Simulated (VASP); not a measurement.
# HoS4 (Pm-3m) in VASP: notebook

The runs below take HoS4 through single point, relaxation of cell and atoms, with PBE.

Everything below comes from runs of VASP 6.6.1. Logs are shortened: lines on timing, memory, paths and dates and some standing lists are left out, and cuts for length are marked.

## (1) The cell of the first run

It takes space group Pm-3m (No. 221, cubic). Conventional cell: a = 5.194 Å, b = 5.194 Å, c = 5.194 Å, α = 90.00°, β = 90.00°, γ = 90.00°. Within 3.4 Å of Ho (site symmetry m-3m) lie 6 S at 2.60 Å. S (site symmetry m-3m) has 12 S at 3.67 Å and 8 Ho at 4.50 Å within 4.8 Å. S (site symmetry 4/mmm) has 2 Ho at 2.60 Å within 3.4 Å.

## (2) Single point, PBE

INCAR

```
ALGO = Normal
EDIFF = 1E-6
ENCUT = 500
GGA = PE
GGA_COMPAT = False
ISIF = 2
ISMEAR = 0
LASPH = True
LCHARG = True
LELF = True
LMAXMIX = 6
LREAL = False
LVHAR = True
LWAVE = False
NBANDS = 24
NELM = 200
PREC = Accurate
SIGMA = 0.1
```

KPOINTS

```
k-points
0
Gamma
  8 8 8
```

POSCAR

```
HoS4
1.0
    5.1939770975      0.0000000000      0.0000000000
    0.0000000000      5.1939770975      0.0000000000
    0.0000000000      0.0000000000      5.1939770975
Ho S
1 4
Direct
    0.0000000000      0.0000000000      0.0000000000
    0.5000000000      0.5000000000      0.5000000000
    0.5000000000      0.0000000000      0.0000000000
    0.0000000000      0.5000000000      0.0000000000
    0.0000000000      0.0000000000      0.5000000000
```

Potentials or basis: VASP PAW PBE potentials, release 64 (Ho_3, S), 4f in core.

Launch:

```bash
$ cat potpaw_PBE.64/Ho_3/POTCAR potpaw_PBE.64/S/POTCAR > POTCAR
$ mpirun -np 1 vasp_std > vasp.out
```

OUTCAR:

```text
EDIFF = 1E-6
   ENCUT = 500
   GGA = PE
   ISIF = 2
   ISMEAR = 0
   LASPH = True
   LREAL = False
   NELM = 200
   PREC = Accurate

 ion  position               nearest neighbor table
   1  0.000  0.000  0.000-   3 2.60   4 2.60   5 2.60   5 2.60   4 2.60   3 2.60
   2  0.500  0.500  0.500-
   3  0.500  0.000  0.000-   1 2.60   1 2.60
   4  0.000  0.500  0.000-   1 2.60   1 2.60
   5  0.000  0.000  0.500-   1 2.60   1 2.60

  LATTYP: Found a simple cubic cell.
 ALAT       =     5.1939770975

  Lattice vectors:

 A1 = (   5.1939770975,   0.0000000000,   0.0000000000)
 A2 = (   0.0000000000,   5.1939770975,   0.0000000000)
 A3 = (   0.0000000000,   0.0000000000,   5.1939770975)

Analysis of symmetry for initial positions (statically):
=====================================================================
 Subroutine PRICEL returns:
 Original cell was already a primitive cell.

 Routine SETGRP: Setting up the symmetry group for a
 simple cubic supercell.

 Subroutine GETGRP returns: Found 48 space group operations
 (whereof 48 operations were pure point group operations)
 out of a pool of 48 trial point group operations.

The static configuration has the point symmetry O_h .

Analysis of symmetry for dynamics (positions and initial velocities):
=====================================================================
 Subroutine PRICEL returns:
 Original cell was already a primitive cell.

 Routine SETGRP: Setting up the symmetry group for a
 simple cubic supercell.

 Subroutine GETGRP returns: Found 48 space group operations
 (whereof 48 operations were pure point group operations)
 out of a pool of 48 trial point group operations.

The dynamic configuration has the point symmetry O_h .

 Subroutine INISYM returns: Found 48 space group operations
 (whereof 48 operations are pure point group operations),
 and found     1 'primitive' translations

----------------------------------------------------------------------------------------

                                     Primitive cell

  volume of cell :     140.1200

  direct lattice vectors                    reciprocal lattice vectors
     5.193977098  0.000000000  0.000000000     0.192530691  0.000000000  0.000000000
     0.000000000  5.193977098  0.000000000     0.000000000  0.192530691  0.000000000
     0.000000000  0.000000000  5.193977098     0.000000000  0.000000000  0.192530691

  length of vectors
     5.193977098  5.193977098  5.193977098     0.192530691  0.192530691  0.192530691

  position of ions in fractional coordinates (direct lattice)
     0.000000000  0.000000000  0.000000000
     0.500000000  0.500000000  0.500000000
     0.500000000  0.000000000  0.000000000
     0.000000000  0.500000000  0.000000000
     0.000000000  0.000000000  0.500000000

  ion indices of the primitive-cell ions
   primitive index   ion index
                 1           1
                 2           2
                 3           3
                 4           4
                 5           5

----------------------------------------------------------------------------------------

 KPOINTS: k-points

Automatic generation of k-mesh.
 Grid dimensions read from file:
 generate k-points for:    8    8    8

 Generating k-lattice:

  Cartesian coordinates                     Fractional coordinates (reciprocal lattice)
     0.024066336  0.000000000  0.000000000     0.125000000  0.000000000  0.000000000
     0.000000000  0.024066336  0.000000000     0.000000000  0.125000000  0.000000000
     0.000000000  0.000000000  0.024066336     0.000000000  0.000000000  0.125000000

  Length of vectors
     0.024066336  0.024066336  0.024066336

  Shift w.r.t. Gamma in fractional coordinates (k-lattice)
     0.000000000  0.000000000  0.000000000

 Subroutine IBZKPT returns following result:
 ===========================================

 Found     35 irreducible k-points:

 Following reciprocal coordinates:
            Coordinates               Weight
  0.000000  0.000000  0.000000      1.000000
  0.125000  0.000000  0.000000      6.000000
  0.250000  0.000000  0.000000      6.000000
  0.375000  0.000000  0.000000      6.000000
  0.500000  0.000000  0.000000      3.000000
  0.125000  0.125000  0.000000     12.000000
[... 16 lines left out ...]
  0.375000  0.375000  0.125000     24.000000
  0.500000  0.375000  0.125000     24.000000
 [... further k-points ...]
   k-points           NKPTS =     35   k-points in BZ     NKDIM =     35   number of bands    NBANDS=     24
   number of dos      NEDOS =    301   number of ions     NIONS =      5
   total plane-waves  NPLWV =  64000
   dimension x,y,z NGX =    40 NGY =   40 NGZ =   40
   dimension x,y,z NGXF=    80 NGYF=   80 NGZF=   80
   ions per type =               1   4
   NGX,Y,Z   is equivalent  to a cutoff of  12.80, 12.80, 12.80 a.u.
   NGXF,Y,Z  is equivalent  to a cutoff of  25.61, 25.61, 25.61 a.u.
 SYSTEM =  unknown system
   PREC   = accura    normal or accurate (medium, high low for compatibility)
   ISTART =      0    job   : 0-new  1-cont  2-samecut
   ICHARG =      2    charge: 1-file 2-atom 10-const
   ISPIN  =      1    spin polarized calculation?
   LNONCOLLINEAR =      F non collinear calculations
   LSORBIT =      F    spin-orbit coupling
   LASPH  =      T    aspherical Exc in radial PAW
   ENCUT  =  500.0 eV  36.75 Ry    6.06 a.u.   9.47  9.47  9.47*2*pi/ulx,y,z
   NELM   =    200;   NELMIN=  2; NELMDL= -5     # of ELM steps
   EDIFF  = 0.1E-05   stopping-criterion for ELM
   LREAL  =      F    real-space projection
[... 7 lines left out ...]
   TEBEG  =    0.0;   TEEND  =   0.0 temperature during run
   PSTRESS=    0.0 pullay stress
   NELECT =      33.0000    total number of electrons
   NUPDOWN=      -1.0000    fix difference up-down
   EMIN   =  10.00;   EMAX   =-10.00  energy-range for DOS
   EFERMI =   0.00;   METHOD = LEGACY
   ISMEAR =     0;   SIGMA  =   0.10  broadening in eV -4-tet -1-fermi 0-gaus
   EFERMI_NEDOS =   21; number of points for ismear=-14 and -15
   IALGO  =     38    algorithm
   IMIX   =      4    mixing-type and parameters
     AMIX     =   0.40;   BMIX     =  1.00
     AMIX_MAG =   1.60;   BMIX_MAG =  1.00
  volume/ion in A,a.u.               =      28.02       189.12
  Fermi-wavevector in a.u.,A,eV,Ry     =   1.010988  1.910491 13.906478  1.022097
  Thomas-Fermi vector in A             =   2.144011
   LORBIT       =      0    0 simple, 1 ext, 2 COOP (PROOUT), +10 PAW based schemes
   GGA     = PE    functional components
   LHFCALC =     F    Hartree Fock is set to
   AEXX    =    0.0000 exact exchange contribution
   IVDW    =     0    specifies the selected vdW correction
   LEPSILON=     F    determine dielectric tensor
   LRPA    =     F    only Hartree local field effects (RPA)
 non-spin polarized calculation
 Gauss-broadening in eV      SIGMA  =   0.10
  energy-cutoff  :      500.00
  volume of cell :      140.12
 maximum number of plane-waves:      3590
 NGX is ok and might be reduce to    40
   NGX = 19   NGY = 19   NGZ = 19

 number of electron      33.0000005 magnetization

 Free energy of the ion-electron system (eV)
  ---------------------------------------------------
  ext. energy  EPLUGINS =         0.00000000
  ---------------------------------------------------
  free energy    TOTEN  =       -19.68952714 eV

  energy without entropy =      -19.64719687  energy(sigma->0) =      -19.66836200

 E-fermi :   0.7556     XC(G=0):  -8.5983

 val. band max:        0.7497916482   @ k =   0.5000   0.0000   0.0000
 cond. band min:       0.7651565430   @ k =   0.3750   0.2500   0.1250
 fundamental gap:      0.0153648948
 Fermi energy:         0.7555884737

 k-point     1 :       0.0000    0.0000    0.0000
  band No.  band energies     occupation
      1     -21.4320      2.00000
      2     -21.4320      2.00000
      3     -21.4320      2.00000
      4     -11.1751      2.00000
      5     -10.2483      2.00000
      6     -10.2483      2.00000
[... 16 lines left out ...]
     23       6.4734      0.00000
     24       6.4734      0.00000

 k-point     2 :       0.1250    0.0000    0.0000
  band No.  band energies     occupation
      1     -21.4382      2.00000
      2     -21.4319      2.00000
      3     -21.4319      2.00000
      4     -11.1267      2.00000
      5     -10.2467      2.00000
      6     -10.2294      2.00000
[... 16 lines left out ...]
     23       6.4794      0.00000
     24       6.7817      0.00000

 k-point     3 :       0.2500    0.0000    0.0000
  band No.  band energies     occupation
      1     -21.4532      2.00000
      2     -21.4316      2.00000
      3     -21.4316      2.00000
      4     -11.0004      2.00000
      5     -10.2429      2.00000
      6     -10.2330      2.00000
[... 16 lines left out ...]
     23       6.4916      0.00000
     24       7.0541      0.00000

 k-point     4 :       0.3750    0.0000    0.0000
  band No.  band energies     occupation
      1     -21.4680      2.00000
      2     -21.4313      2.00000
      3     -21.4313      2.00000
      4     -10.8457      2.00000
      5     -10.3197      2.00000
      6     -10.2390      2.00000
[... 16 lines left out ...]
     23       6.5020      0.00000
     24       7.1447      0.00000

 k-point     5 :       0.5000    0.0000    0.0000
  band No.  band energies     occupation
      1     -21.4742      2.00000
      2     -21.4312      2.00000
      3     -21.4312      2.00000
      4     -10.7585      2.00000
      5     -10.3874      2.00000
      6     -10.2374      2.00000
[... 451 lines left out ...]
 k-point    22 :       0.5000    0.2500    0.1250
  band No.  band energies     occupation
      1     -21.4736      2.00000
      2     -21.4522      2.00000
      3     -21.4370      2.00000
      4     -10.5419      2.00000
      5     -10.2917      2.00000
      6     -10.1419      2.00000
[... 16 lines left out ...]
     23       7.3334      0.00000
     24       8.8686      0.00000

 k-point    23 :       0.3750    0.3750    0.1250
  band No.  band energies     occupation
      1     -21.4672      2.00000
      2     -21.4671      2.00000
      3     -21.4368      2.00000
      4     -10.5064      2.00000
      5     -10.2246      2.00000
      6     -10.0301      2.00000
[... 16 lines left out ...]
     23       7.3690      0.00000
     24       9.4044      0.00000

 k-point    24 :       0.5000    0.3750    0.1250
  band No.  band energies     occupation
      1     -21.4732      2.00000
      2     -21.4670      2.00000
      3     -21.4367      2.00000
      4     -10.4528      2.00000
      5     -10.2156      2.00000
      6     -10.0445      2.00000
[... 16 lines left out ...]
     23       7.3559      0.00000
     24       9.4159      0.00000

 [... further k-points ...]
[... 5 lines left out ...]
  --------------------------------------------------------------------------------------
  -------------------------------------------------------------------------------------
  Total        0.1155954      0.1155954      0.1155954      0.0000000     -0.0000000      0.0000000
  in kB        1.3217558      1.3217558      1.3217558      0.0000000     -0.0000000      0.0000000
  external PRESSURE =       1.3217558 kB  Pullay stress =       0.0000000 kB

 VOLUME and BASIS-vectors are now :
 -----------------------------------------------------------------------------
  energy-cutoff  :      500.00
  volume of cell :      140.12
      direct lattice vectors                 reciprocal lattice vectors
     5.193977098  0.000000000  0.000000000     0.192530691  0.000000000  0.000000000
     0.000000000  5.193977098  0.000000000     0.000000000  0.192530691  0.000000000
     0.000000000  0.000000000  5.193977098     0.000000000  0.000000000  0.192530691

 POSITION                                       TOTAL-FORCE (eV/Angst)
 -----------------------------------------------------------------------------------
      0.00000      0.00000      0.00000         0.000000      0.000000      0.000000
      2.59699      2.59699      2.59699         0.000000      0.000000      0.000000
      2.59699      0.00000      0.00000         0.000000      0.000000      0.000000
      0.00000      2.59699      0.00000         0.000000      0.000000      0.000000
      0.00000      0.00000      2.59699         0.000000      0.000000      0.000000
 -----------------------------------------------------------------------------------
    total drift:                                0.000000      0.000000     -0.000000

  FREE ENERGIE OF THE ION-ELECTRON SYSTEM (eV)
  ---------------------------------------------------
  free  energy   TOTEN  =       -19.6895271440 eV

  energy  without entropy=      -19.6471968655  energy(sigma->0) =      -19.66836200
```

Wall time 92 s (1 thread of AMD EPYC 9R45 (Zen 5), shared host); peak memory 0.26 GiB.

What came out:

```yaml
Free_energy: -19.6895 eV
Pressure: 0.1 GPa
Band_gap_on_the_k_mesh: zero (an odd number of electrons rules out a gap without spin polarisation)
```

Caveat: spin-orbit coupling is left out, which moves the levels of the heavy elements; the 4f electrons are frozen in the core, so they carry no moment and show no levels; the run has no spin polarisation.

## (3) Relaxation of cell and atoms, PBE

INCAR

```
SYSTEM = HoS4
PREC = Accurate
ENCUT = 500
EDIFF = 1E-7
ISMEAR = 0
SIGMA = 0.1
LREAL = .FALSE.
LASPH = .TRUE.
NELM = 200
ALGO = Normal
ISIF = 3
LWAVE = .FALSE.
LCHARG = .FALSE.
GGA = PE
IBRION = 2
NSW = 100
EDIFFG = -0.01
GGA_COMPAT = .FALSE.
NELMIN = 4
LMAXMIX = 6
```

KPOINTS

```
regular mesh
0
G
  8 8 8
  0 0 0
```

POSCAR, as its differences from that of step 2:

```diff
@@ -2,5 +2,5 @@
 1.0
-    5.1939770975      0.0000000000      0.0000000000
-    0.0000000000      5.1939770975      0.0000000000
-    0.0000000000      0.0000000000      5.1939770975
+    5.1913415895      0.0000000000      0.0000000000
+    0.0000000000      5.1913415895      0.0000000000
+    0.0000000000      0.0000000000      5.1913415895
 Ho S
```

Potentials or basis: VASP PAW PBE potentials, release 64 (Ho_3, S), 4f in core.

Launch:

```bash
$ cat potpaw_PBE.64/Ho_3/POTCAR potpaw_PBE.64/S/POTCAR > POTCAR
$ mpirun -np 1 vasp_std > vasp.out
```

Run time: 1.9 min. Hardware: 1 thread of AMD EPYC 9R45 (Zen 5), shared host; peak memory 0.27 GiB.

Results (log left out):

```yaml
Free_energy: -19.6896 eV
Relaxed_volume: 28.13 Å³/atom
Relaxed_cell: a = 5.200 Å, b = 5.200 Å, c = 5.200 Å, α = 90.00°, β = 90.00°, γ = 90.00°
Space_group_after_relaxing_to_0.1_Å: Pm-3m (No. 221)
Energy_gained_by_relaxing: 0.1 meV/atom
Ionic_steps: 2
Pressure_after_relaxing: 0.0 GPa
Band_gap_on_the_k_mesh: zero (an odd number of electrons rules out a gap without spin polarisation)
```

The path:
```tsv
step	energy change (eV)	largest force (eV/Å)	pressure (GPa)	volume (Å³)
1	0.0000	0.0000	0.20	139.91
2	-0.0004	0.0000	-0.03	140.63
```

Final structure:
```
Ho S
1.0
     5.20021    0.00000    0.00000
     0.00000    5.20021    0.00000
     0.00000    0.00000    5.20021
Ho S
1 4
Direct
  0.00000 0.00000 0.00000
  0.50000 0.50000 0.50000
  0.50000 0.00000 0.00000
  0.00000 0.50000 0.00000
  0.00000 0.00000 0.50000
```

Levels at points of the mesh, in eV from the Fermi level:
| k point | band 13 | band 14 | band 15 | band 16 | band 17 | band 18 | band 19 | band 20 |
| --- | --- | --- | --- | --- | --- | --- | --- | --- |
| (0.00, 0.00, 0.00) | -0.45 | -0.42 | -0.42 | -0.42 | 0.61 | 0.61 | 0.61 | 3.26 |
| (0.50, 0.00, 0.00) | -1.03 | -0.70 | -0.66 | -0.06 | -0.06 | -0.01 | -0.01 | 3.37 |
| (0.50, 0.50, 0.00) | -1.23 | -1.23 | -0.88 | -0.68 | 0.38 | 0.38 | 0.43 | 5.42 |
| (0.50, 0.50, 0.50) | -2.38 | 0.19 | 0.19 | 0.19 | 0.45 | 0.45 | 0.45 | 6.74 |

Caveat: spin-orbit coupling is left out, which moves the levels of the heavy elements; the 4f electrons are frozen in the core, so they carry no moment and show no levels; the run has no spin polarisation. Spin polarisation is off, so any magnetic state and its effect on volume and gap are missing.
